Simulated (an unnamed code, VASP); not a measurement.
**Two plane-wave programs on Al16Cu**

```
Al Cu
1.0
     5.63146    0.00000    0.00000
     0.00000    7.96409    0.00000
     0.00000    0.00000   21.32889
Al Cu
16 1
Direct
  0.25000 0.25000 0.18754
  0.25000 0.75000 0.18754
  0.75000 0.25000 0.18754
  0.75000 0.75000 0.18754
  0.00000 0.00000 0.25355
  0.00000 0.50000 0.25355
  0.50000 0.00000 0.25355
  0.50000 0.50000 0.25355
  0.25000 0.25000 0.32256
  0.25000 0.75000 0.32256
  0.75000 0.25000 0.32256
  0.75000 0.75000 0.32256
  0.00000 0.00000 0.38581
  0.00000 0.50000 0.38581
  0.50000 0.00000 0.38581
  0.50000 0.50000 0.38581
  0.12500 0.00000 0.53115
```

Alike in both runs: task single point; functional PBE; dispersion D3(BJ); k mesh 5 × 4 × 1; occupations gaussian, width 0.1 eV; no spin polarisation.

|  | VASP | unnamed code |
| --- | --- | --- |
| version | VASP 6.6.1 | unnamed code |
| potentials or method | VASP PAW PBE potentials, release 64 (Al, Cu) | scalar-relativistic, plane waves, PAW |
| plane-wave cutoff (eV) | 520 | 420 |
| valence electrons in the cell | 59 | 67 |

```tsv
	VASP	unnamed code	unnamed code less VASP
gap on the k mesh at the Fermi level (eV)	none	none	-
rms of the force components (eV/Å)	0.227	0.228	+0.0013
```

Atom by atom the forces differ by 0.002 eV/Å (rms over components). A gap of «none» marks a metal or a gap that the smearing closes. VASP's potentials hold 59 valence electrons a cell and the unnamed code's 67, so a difference there can come from the potentials and not from the codes.

Run times:

- unnamed code: 46 s of wall time on 1 thread of an Arm Neoverse V2, started by `dft run input.yaml --threads 1 --pin off --max-ram 3072MiB --backend cpu --events-out ev --progress --plain --runs-dir out`.

Each run was timed once on a shared host, so it is rough. A time includes anything else that the run computed. The unnamed code was a development build.
